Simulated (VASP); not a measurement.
Input of a VASP 6.6.1 run:

File INCAR:

```
SYSTEM = GaAs
PREC = Accurate
ENCUT = 500
EDIFF = 1E-6
ISMEAR = 0
SIGMA = 0.1
LREAL = .False.
LASPH = .True.
NELM = 120
ALGO = Normal
ISIF = 2
LWAVE = .False.
LCHARG = .False.
GGA = PE
IVDW = 12
NBANDS = 16
GGA_COMPAT = .False.
```

File KPOINTS:

```
Automatic mesh
0
Gamma
  6 6 6
  0 0 0
```

The input POSCAR:

```
GaAs
1.0
    0.0000000000      2.8750910800      2.8750910800
    2.8750910800      0.0000000000      2.8750910800
    2.8750910800      2.8750910800      0.0000000000
Ga As
1 1
Direct
    0.0000000000      0.0000000000      0.0000000000
    0.2500000000      0.2500000000      0.2500000000
```

Potentials or basis: VASP PAW PBE potentials, release 64 (Ga_d, As).

Run with:

```sh
$ cat potpaw_PBE.64/Ga_d/POTCAR potpaw_PBE.64/As/POTCAR > POTCAR
$ mpirun -np 1 vasp_std > vasp.out
```

Predict the dispersion energy per atom.

-0.307 eV.

Predict the band gap on the k mesh.

0.14 eV.

Caveat: semilocal functionals underestimate gaps, and a narrow one can read as zero.

Timing: the PBE+D3(BJ) single point behind this (2 atoms in its input) took 15 s of wall time on one MPI rank of Intel Xeon 8481C. The host was shared with other jobs.
